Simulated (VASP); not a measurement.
# BP in VASP: notebook

Runs on BP. Level: PBE. Tasks: single point.

Everything below comes from runs of VASP 6.6.1. Logs are shortened: lines on timing, memory, paths and dates and some standing lists are left out, and cuts for length are marked.

## (1) The cell of the first run

The cell holds a slab with vacuum, 2 atoms: a = 3.221 Å, b = 3.221 Å, c = 28.000 Å, α = 90.00°, β = 90.00°, γ = 120.00°.

## (2) Single point, PBE

Contents of INCAR:

```
PREC = Accurate ; ENCUT = 420
EDIFF = 1E-6 ; ISMEAR = 0
SIGMA = 0.02 ; LREAL = F
LASPH = T ; NELM = 120
ALGO = Normal ; ISIF = 2
LWAVE = F ; LCHARG = T
LDIPOL = T ; IDIPOL = 3
DIPOL = 0.5 0.5 0.500 ; GGA = PE
LELF = T ; LVHAR = T
LVACPOTAV = T ; NBANDS = 11
GGA_COMPAT = F ; NELMDL = -8
```

Contents of KPOINTS:

```
regular mesh
0
Gamma
  12 12 1
```

Contents of POSCAR:

```
BP
1.0
    3.2210000000      0.0000000000      0.0000000000
   -1.6105000000      2.7894678256      0.0000000000
    0.0000000000      0.0000000000     28.0000000000
B P
1 1
Direct
    0.3333333333      0.6666666667      0.5051071429
    0.6666666667      0.3333333333      0.4948928571
```

Potentials or basis: VASP PAW PBE potentials, release 64 (B, P).

Started as:

```bash
> cat potpaw_PBE.64/B/POTCAR potpaw_PBE.64/P/POTCAR > POTCAR
> mpirun -np 1 vasp_std > vasp.out
```

OUTCAR:

```text
PREC = Accurate
   ENCUT = 420
   EDIFF = 1E-6
   ISMEAR = 0
   LREAL = F
   LASPH = T
   NELM = 120
   ISIF = 2
   GGA = PE
   NELMDL = -8

 ion  position               nearest neighbor table
   1  0.333  0.667  0.505-   2 1.88   2 1.88   2 1.88
   2  0.667  0.333  0.495-   1 1.88   1 1.88   1 1.88

  LATTYP: Found a hexagonal cell.
 ALAT       =     3.2210000000
 C/A-ratio  =     8.6929524992

  Lattice vectors:

 A1 = (   3.2210000000,   0.0000000000,   0.0000000000)
 A2 = (  -1.6105000000,   2.7894678256,   0.0000000000)
 A3 = (   0.0000000000,   0.0000000000,  28.0000000000)

Analysis of symmetry for initial positions (statically):
=====================================================================
 Subroutine PRICEL returns:
 Original cell was already a primitive cell.

 Routine SETGRP: Setting up the symmetry group for a
 hexagonal supercell.

 Subroutine GETGRP returns: Found  6 space group operations
 (whereof  6 operations were pure point group operations)
 out of a pool of 24 trial point group operations.

The static configuration has the point symmetry C_3v.

Analysis of symmetry for dynamics (positions and initial velocities):
=====================================================================
 Subroutine PRICEL returns:
 Original cell was already a primitive cell.

 Routine SETGRP: Setting up the symmetry group for a
 hexagonal supercell.

 Subroutine GETGRP returns: Found  6 space group operations
 (whereof  6 operations were pure point group operations)
 out of a pool of 24 trial point group operations.

The dynamic configuration has the point symmetry C_3v.

 Subroutine INISYM returns: Found  6 space group operations
 (whereof  6 operations are pure point group operations),
 and found     1 'primitive' translations

----------------------------------------------------------------------------------------

                                     Primitive cell

  volume of cell :     251.5765

  direct lattice vectors                    reciprocal lattice vectors
     3.221000000  0.000000000  0.000000000     0.310462589  0.179245659  0.000000000
    -1.610500000  2.789467826  0.000000000     0.000000000  0.358491319  0.000000000
     0.000000000  0.000000000 28.000000000     0.000000000  0.000000000  0.035714286

  length of vectors
     3.221000000  3.221000000 28.000000000     0.358491319  0.358491319  0.035714286

  position of ions in fractional coordinates (direct lattice)
     0.333333333  0.666666667  0.505107143
     0.666666667  0.333333333  0.494892857

  ion indices of the primitive-cell ions
   primitive index   ion index
                 1           1
                 2           2

----------------------------------------------------------------------------------------

 KPOINTS: regular mesh

Automatic generation of k-mesh.
 Grid dimensions read from file:
 generate k-points for:   12   12    1

 Generating k-lattice:

  Cartesian coordinates                     Fractional coordinates (reciprocal lattice)
     0.025871882  0.014937138  0.000000000     0.083333333  0.000000000  0.000000000
     0.000000000  0.029874277  0.000000000     0.000000000  0.083333333  0.000000000
     0.000000000  0.000000000  0.035714286     0.000000000  0.000000000  1.000000000

  Length of vectors
     0.029874277  0.029874277  0.035714286

  Shift w.r.t. Gamma in fractional coordinates (k-lattice)
     0.000000000  0.000000000  0.000000000

 Subroutine IBZKPT returns following result:
 ===========================================

 Found     19 irreducible k-points:

 Following reciprocal coordinates:
            Coordinates               Weight
  0.000000  0.000000  0.000000      1.000000
  0.083333 -0.000000  0.000000      6.000000
  0.166667  0.000000  0.000000      6.000000
  0.250000 -0.000000  0.000000      6.000000
  0.333333  0.000000  0.000000      6.000000
  0.416667 -0.000000  0.000000      6.000000
[... 11 lines left out ...]
  0.333333  0.250000  0.000000     12.000000
  0.333333  0.333333  0.000000      2.000000
   k-points           NKPTS =     19   k-points in BZ     NKDIM =     19   number of bands    NBANDS=     11
   number of dos      NEDOS =    301   number of ions     NIONS =      2
   total plane-waves  NPLWV = 110592
   dimension x,y,z NGX =    24 NGY =   24 NGZ =  192
   dimension x,y,z NGXF=    48 NGYF=   48 NGZF=  384
   ions per type =               1   1
   NGX,Y,Z   is equivalent  to a cutoff of  12.39, 12.39, 11.40 a.u.
   NGXF,Y,Z  is equivalent  to a cutoff of  24.77, 24.77, 22.80 a.u.
 SYSTEM =  unknown system
   PREC   = accura    normal or accurate (medium, high low for compatibility)
   ISTART =      0    job   : 0-new  1-cont  2-samecut
   ICHARG =      2    charge: 1-file 2-atom 10-const
   ISPIN  =      1    spin polarized calculation?
   LNONCOLLINEAR =      F non collinear calculations
   LSORBIT =      F    spin-orbit coupling
   LASPH  =      T    aspherical Exc in radial PAW
   ENCUT  =  420.0 eV  30.87 Ry    5.56 a.u.   5.38  5.38 46.79*2*pi/ulx,y,z
   NELM   =    120;   NELMIN=  2; NELMDL= -8     # of ELM steps
   EDIFF  = 0.1E-05   stopping-criterion for ELM
   LREAL  =      F    real-space projection
   EDIFFG = 0.1E-04   stopping-criterion for IOM
   NSW    =      0    number of steps for IOM
   IBRION =     -1    ionic relax: 0-MD 1-quasi-New 2-CG
   NFREE  =      0    steps in history (QN), initial steepest desc. (CG)
   ISIF   =      2    stress and relaxation
   ISYM   =      2    0-nonsym 1-usesym 2-fastsym
   POTIM  = 0.5000    time-step for ionic-motion
   TEBEG  =    0.0;   TEEND  =   0.0 temperature during run
   PSTRESS=    0.0 pullay stress
   NELECT =       8.0000    total number of electrons
   NUPDOWN=      -1.0000    fix difference up-down
   EMIN   =  10.00;   EMAX   =-10.00  energy-range for DOS
   EFERMI =   0.00;   METHOD = LEGACY
   ISMEAR =     0;   SIGMA  =   0.02  broadening in eV -4-tet -1-fermi 0-gaus
   EFERMI_NEDOS =   21; number of points for ismear=-14 and -15
   IALGO  =     38    algorithm
   IMIX   =      4    mixing-type and parameters
     AMIX     =   0.40;   BMIX     =  1.00
     AMIX_MAG =   1.60;   BMIX_MAG =  1.00
  volume/ion in A,a.u.               =     125.79       848.86
  Fermi-wavevector in a.u.,A,eV,Ry     =   0.518658  0.980122  3.660057  0.269007
  Thomas-Fermi vector in A             =   1.535658
   LORBIT       =      0    0 simple, 1 ext, 2 COOP (PROOUT), +10 PAW based schemes
   GGA     = PE    functional components
   LHFCALC =     F    Hartree Fock is set to
   AEXX    =    0.0000 exact exchange contribution
   IVDW    =     0    specifies the selected vdW correction
   LEPSILON=     F    determine dielectric tensor
   LRPA    =     F    only Hartree local field effects (RPA)
 non-spin polarized calculation
 Gauss-broadening in eV      SIGMA  =   0.02
  energy-cutoff  :      420.00
  volume of cell :      251.58
 maximum number of plane-waves:      5001
 NGX is ok and might be reduce to    24
   NGX = 11   NGY = 11   NGZ = 93

 number of electron       7.9999999 magnetization

 dipolmoment           0.000000      0.000000      0.001705 electrons x Angstroem

 Free energy of the ion-electron system (eV)
  ---------------------------------------------------
  ext. energy  EPLUGINS =         0.00000000
  ---------------------------------------------------
  free energy    TOTEN  =       -12.05359382 eV

  energy without entropy =      -12.05359382  energy(sigma->0) =      -12.05359382

 E-fermi :  -3.9617     XC(G=0):  -1.5581

 val. band max:       -4.1185188770   @ k =   0.3333   0.3333   0.0000
 cond. band min:      -3.0506410997   @ k =   0.3333   0.3333   0.0000
 fundamental gap:      1.0678777773
 Fermi energy:        -3.9617253770

 k-point     1 :       0.0000    0.0000    0.0000
  band No.  band energies     occupation
      1     -17.4779      2.00000
      2      -8.0513      2.00000
      3      -5.3305      2.00000
      4      -5.3305      2.00000
      5      -0.5736      0.00000
      6       0.7880      0.00000
      7       0.7880      0.00000
      8       0.8934      0.00000
      9       1.1364      0.00000
     10       1.4183      0.00000
     11       1.5781      0.00000

 k-point     2 :       0.0833   -0.0000    0.0000
  band No.  band energies     occupation
      1     -17.3722      2.00000
      2      -7.9393      2.00000
      3      -5.8915      2.00000
      4      -5.5371      2.00000
      5      -0.4741      0.00000
      6       0.5817      0.00000
      7       1.0285      0.00000
      8       1.2088      0.00000
      9       1.2791      0.00000
     10       1.6804      0.00000
     11       1.7456      0.00000

 k-point     3 :       0.1667    0.0000    0.0000
  band No.  band energies     occupation
      1     -17.0577      2.00000
      2      -7.6073      2.00000
      3      -7.1891      2.00000
      4      -6.0128      2.00000
      5      -0.2836      0.00000
      6       0.2505      0.00000
      7       1.4221      0.00000
      8       1.6733      0.00000
      9       2.0584      0.00000
     10       2.1069      0.00000
     11       2.3136      0.00000

 k-point     4 :       0.2500   -0.0000    0.0000
  band No.  band energies     occupation
      1     -16.5452      2.00000
      2      -8.7249      2.00000
      3      -7.0617      2.00000
      4      -6.5314      2.00000
      5      -0.5202      0.00000
      6       0.2091      0.00000
      7       1.6883      0.00000
      8       2.0992      0.00000
      9       2.3783      0.00000
     10       2.7630      0.00000
     11       3.0071      0.00000

 k-point     5 :       0.3333    0.0000    0.0000
  band No.  band energies     occupation
      1     -15.8639      2.00000
      2     -10.2272      2.00000
      3      -6.9585      2.00000
      4      -6.3374      2.00000
      5      -1.0726      0.00000
      6      -0.4308      0.00000
      7       1.9590      0.00000
      8       3.0020      0.00000
      9       3.3051      0.00000
     10       3.6899      0.00000
     11       3.8876      0.00000
[... 141 lines left out ...]
 k-point    16 :       0.4167    0.1667    0.0000
  band No.  band energies     occupation
      1     -14.4325      2.00000
      2     -11.9152      2.00000
      3      -8.7083      2.00000
      4      -4.7387      2.00000
      5      -2.6731      0.00000
      6       1.0057      0.00000
      7       3.2350      0.00000
      8       4.2368      0.00000
      9       5.0761      0.00000
     10       6.0259      0.00000
     11       6.2441      0.00000

 k-point    17 :       0.2500    0.2500    0.0000
  band No.  band energies     occupation
      1     -14.8919      2.00000
      2     -10.9901      2.00000
      3      -9.0835      2.00000
      4      -5.2707      2.00000
      5      -1.9000      0.00000
      6       2.3514      0.00000
      7       2.8926      0.00000
      8       3.3886      0.00000
      9       3.9324      0.00000
     10       4.6204      0.00000
     11       4.7845      0.00000

 k-point    18 :       0.3333    0.2500    0.0000
  band No.  band energies     occupation
      1     -14.2902      2.00000
      2     -11.6464      2.00000
      3      -9.5454      2.00000
      4      -4.5370      2.00000
      5      -2.6859      0.00000
      6       2.2599      0.00000
      7       2.9621      0.00000
      8       4.2166      0.00000
      9       5.1682      0.00000
     10       5.8654      0.00000
     11       6.1200      0.00000

 k-point    19 :       0.3333    0.3333    0.0000
  band No.  band energies     occupation
      1     -14.0314      2.00000
      2     -11.7337      2.00000
      3      -9.9641      2.00000
      4      -4.1185      2.00000
      5      -3.0506      0.00000
      6       2.0570      0.00000
      7       3.7277      0.00000
      8       4.8116      0.00000
      9       5.6715      0.00000
     10       6.2404      0.00000
     11       6.5384      0.00000

------------------------ aborting loop because EDIFF is reached ----------------------------------------

  FORCE on cell =-STRESS in cart. coord.  units (eV):
  Direction    XX          YY          ZZ          XY          YZ          ZX
  --------------------------------------------------------------------------------------
  -------------------------------------------------------------------------------------
  Total       -0.5675400     -0.5675400     -0.2539348      0.0000000      0.0000000     -0.0000000
  in kB       -3.6144061     -3.6144061     -1.6171963      0.0000000      0.0000000     -0.0000000
  external PRESSURE =      -2.9486695 kB  Pullay stress =       0.0000000 kB

 VOLUME and BASIS-vectors are now :
 -----------------------------------------------------------------------------
  energy-cutoff  :      420.00
  volume of cell :      251.58
      direct lattice vectors                 reciprocal lattice vectors
     3.221000000  0.000000000  0.000000000     0.310462589  0.179245659  0.000000000
    -1.610500000  2.789467826  0.000000000     0.000000000  0.358491319  0.000000000
     0.000000000  0.000000000 28.000000000     0.000000000  0.000000000  0.035714286

 POSITION                                       TOTAL-FORCE (eV/Angst)
 -----------------------------------------------------------------------------------
     -0.00000      1.85965     14.14300         0.000000     -0.000000     -0.874312
      1.61050      0.92982     13.85700         0.000000      0.000000      0.874312
 -----------------------------------------------------------------------------------
    total drift:                                0.000000      0.000000      0.000072

  FREE ENERGIE OF THE ION-ELECTRON SYSTEM (eV)
  ---------------------------------------------------
  free  energy   TOTEN  =       -12.0535938195 eV

  energy  without entropy=      -12.0535938195  energy(sigma->0) =      -12.05359382

 vacuum level on the upper side and lower side of the slab         1.158         1.124
```

Wall time 34 s (1 thread of Intel Xeon 6975P-C (Granite Rapids), shared host); peak memory 0.32 GiB.

Results:

```
Free energy            : -12.0536 eV
Largest force          : 0.874 eV/Å
Band gap on the k mesh : 1.07 eV
```

Forces in eV/Å, atoms in the order of the input:
```
B    0.000  0.000 -0.874
P    0.000  0.000  0.874
```

Levels at points of the mesh, in eV from the valence-band top:
```csv
k point,band 1,band 2,band 3,band 4,band 5,band 6,band 7,band 8
"(0.00, 0.00, 0.00)",-13.36,-3.93,-1.21,-1.21,3.54,4.91,4.91,5.01
"(0.50, 0.00, 0.00)",-10.56,-7.99,-3.21,-0.94,1.49,3.11,7.98,8.62
```

## (3) Single point, PBE

Contents of INCAR:

```
  PREC = Accurate
  ENCUT = 420
  EDIFF = 1E-6
  ISMEAR = 0
  SIGMA = 0.02
  LREAL = F
  LASPH = T
  NELM = 120
  ALGO = Normal
  ISIF = 2
  LWAVE = F
  LCHARG = F
  LDIPOL = T
  IDIPOL = 3
  DIPOL = 0.5 0.5 0.500
  GGA = PE
  NBANDS = 11
  GGA_COMPAT = F
  NELMDL = -8
```

Contents of KPOINTS:

```
Automatic mesh
0
Gamma
  12 12 1
```

Contents of POSCAR:

```
BP
1.0
    3.2210000000      0.0000000000      0.0000000000
   -1.6105000000      2.7894678256      0.0000000000
    0.0000000000      0.0000000000     28.0000000000
B P
1 1
Direct
    0.3333333333      0.6666666667      0.5101964286
    0.6666666667      0.3333333333      0.4898035714
```

Potentials or basis: VASP PAW PBE potentials, release 64 (B, P).

Started as:

```bash
> cat potpaw_PBE.64/B/POTCAR potpaw_PBE.64/P/POTCAR > POTCAR
> mpirun -np 1 vasp_std > vasp.out
```

It took 32 s on 1 thread of Intel Xeon 6975P-C (Granite Rapids), shared host; peak memory 0.31 GiB.

It converged, with:

* Free energy: -11.6060 eV
* Largest force: 2.427 eV/Å
* Band gap on the k mesh: 1.30 eV

Forces in eV/Å, atoms in the order of the input:
```
B    0.000  0.000 -2.427
P    0.000  0.000  2.427
```

Levels at points of the mesh, in eV from the valence-band top:
| k point | band 1 | band 2 | band 3 | band 4 | band 5 | band 6 | band 7 | band 8 |
| --- | --- | --- | --- | --- | --- | --- | --- | --- |
| (0.00, 0.00, 0.00) | -12.66 | -3.64 | -0.09 | -0.09 | 2.91 | 5.17 | 5.42 | 5.51 |
| (0.50, 0.00, 0.00) | -9.79 | -7.22 | -2.14 | -0.79 | 1.48 | 3.78 | 7.58 | 8.71 |

[end of part 1 of 2]

The gap in the log of VASP goes by the Fermi energy; the results here count the filled bands.